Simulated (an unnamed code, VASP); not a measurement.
# One calculation of Gd, two programs

The input INCAR:

```
  PREC = Accurate
  ENCUT = 520
  EDIFF = 1E-6
  ISMEAR = -1
  SIGMA = 0.1
  LREAL = False
  LASPH = True
  NELM = 150
  ALGO = Normal
  ISIF = 2
  LWAVE = False
  LCHARG = True
  ISPIN = 2
  MAGMOM = 8.24 8.24
  LORBIT = 11
  LMAXMIX = 6
  LDAU = True
  LDAUTYPE = 1
  LDAUL = 3
  LDAUU = 7.91
  LDAUJ = 0.63
  LDAUPRINT = 1
  GGA = PE
  LELF = True
  LVHAR = True
  ISYM = 0
  NBANDS = 29
```

File KPOINTS:

```
Automatic mesh
0
Gamma
  7 7 4
```

POSCAR

```
Gd
1.0
    3.6465368500      0.0000000000      0.0000000000
   -1.8232684300      3.1579973800      0.0000000000
    0.0000000000      0.0000000000      5.8240087100
Gd
2
Direct
    0.3333300000      0.6666700000      0.2500000000
    0.6666600000      0.3333300000      0.7500000000
```

Input for the unnamed code:

```yaml
crystal:
  lattice:
    - [3.64653685, 0.0, 0.0]
    - [-1.82326843, 3.15799738, 0.0]
    - [0.0, 0.0, 5.82400871]
  atoms:
    - { symbol: Gd, position: [0.33333, 0.66667, 0.25] }
    - { symbol: Gd, position: [0.66666, 0.33333, 0.75] }
  symmetry: { detect: false, time_reversal: true }
kpoints:
  mp_grid: { grid: [7, 7, 4], shift: [0, 0, 0] }
  band_path:
    path:
      - [0.0, 0.0, 0.0]
      - [0.49999977, 3.0e-07, 0.0]
      - [0.33333318, 0.33333379, 0.0]
      - [0.0, 0.0, 0.0]
      - [0.0, 0.0, 0.5]
      - [0.49999977, 3.0e-07, 0.5]
      - [0.33333318, 0.33333379, 0.5]
      - [0.0, 0.0, 0.5]
      - [0.49999977, 3.0e-07, 0.5]
      - [0.49999977, 3.0e-07, 0.0]
      - [0.33333318, 0.33333379, 0.5]
    npoints: 6
magnetization:
  spin_polarized: true
scf:
  occupations: { method: fermi_dirac }
  lower_state_search: "off"
  max_iter: 200
hamiltonian:
  pseudopotentials: { kind: paw }
  xc: pbe
  hubbard:
    projectors: all-electron-ortho-atomic
    sites: [{ species: Gd, l: f, u: 7.91, j: 0.63 }]
basis:
  ecutwfc: 420
  fft_grid_basis: typed
output:
  forces: true
  stress: true
  eigenvalues: true
  bader: true
  populations: true
  elf: true
  write_potential: true
  volumetric_format: npy
  dos:
    e_range: [-12, 8]
    de: 0.05
    projected: { site_lists: { Gd: [Gd] } }
checkpoint:
  read: saved_state
```

Alike in both runs: task single point; functional PBE; k mesh 7 × 7 × 4; collinear spin; Hubbard terms Gd f U = 7.91 eV, J = 0.63 eV.

|  | VASP | unnamed code |
| --- | --- | --- |
| version | VASP 6.6.1 | unnamed code |
| potentials or method | VASP PAW PBE potentials, release 64 (Gd) | PAW plane waves |
| plane-wave cutoff (eV) | 520 | 420 |
| occupations | fermi-dirac, width 0.1 eV | fermi-dirac |
| valence electrons in the cell | 36 | 36 |

|  | VASP | unnamed code | unnamed code less VASP |
| --- | --- | --- | --- |
| pressure (GPa) | 0.7 | 0.4 | -0.37 |
| net moment per atom (μB) | 7.79 | 7.80 | +0.008 |
| size of the moment on the site where the two differ most (μB) | 7.11 | 7.49 | +0.378 |

Site moments also hang on the region over which each program counts them. The programs project onto different local orbitals, so the same U acts differently, and such runs can settle in different states. The unnamed code's warnings: filled band counts differ across k points.

Spin-orbit coupling is off throughout.
